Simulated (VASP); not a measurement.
# InP: single point with LDA

Crystal: InP.

```
CELL_PARAMETERS angstrom
-0.05861 2.93050 2.93050
2.87189 0.00000 2.87189
2.93050 2.93050 -0.05861
ATOMIC_POSITIONS crystal
In 0.00000 0.00000 0.00000
P 0.75000 0.75000 0.75000
```

This cell differs from its parent crystal: strain -0.0400 x Voigt [0, 0, 0, 0, 1, 0].

```json
{
  "Program": "VASP 6.6.1",
  "Task": "single point",
  "Functional": "LDA",
  "Potentials or basis": "VASP PAW LDA potentials, release 64 (In_d, P)",
  "Cutoff": "500 eV",
  "k mesh": "4 × 4 × 4",
  "Occupations": "gaussian, width 0.05 eV",
  "Spin": "no spin polarisation"
}
```

```yaml
Pressure: -0.8 GPa
Largest_force: 0.298 eV/Å
Band_gap_on_the_k_mesh: 0.41 eV, direct
```

Forces on the atoms (eV/Å):
```
In   0.000  0.298  0.000
P    0.000 -0.298  0.000
```

Stress tensor (GPa, compression positive):
```
-0.82  0.00  2.68
 0.00 -0.87  0.00
 2.68  0.00 -0.82
```

Levels at points of the mesh, in eV from the valence-band top:
```csv
k point,band 5,band 6,band 7,band 8,band 9,band 10,band 11,band 12,band 13,band 14
"(0.00, 0.00, 0.00)",-14.15,-11.62,-0.11,-0.08,0.00,0.41,3.61,3.90,4.14,8.20
"(0.50, 0.00, 0.00)",-14.13,-9.95,-5.90,-0.98,-0.97,1.36,4.55,4.82,6.80,9.12
"(0.00, 0.50, 0.00)",-14.13,-9.76,-5.94,-1.14,-1.13,1.11,4.41,4.67,6.79,9.16
"(0.50, 0.50, 0.00)",-14.11,-9.18,-5.95,-2.43,-2.43,1.50,2.03,8.71,9.30,9.55
"(0.50, 0.00, 0.50)",-14.11,-9.19,-5.95,-2.60,-2.25,1.41,2.13,8.92,9.33,9.37
```

Run time: 7.1 s on 1 thread of Intel(R) Xeon(R) 6975P-C (Granite Rapids), with other jobs on the host, peak memory 0.15 GiB.

Caveat: the k points lie up to 0.47 Å⁻¹ apart; the cell differs from its parent crystal (strain -0.0400 x Voigt [0, 0, 0, 0, 1, 0]); spin-orbit coupling is left out, which moves the levels of the heavy elements.
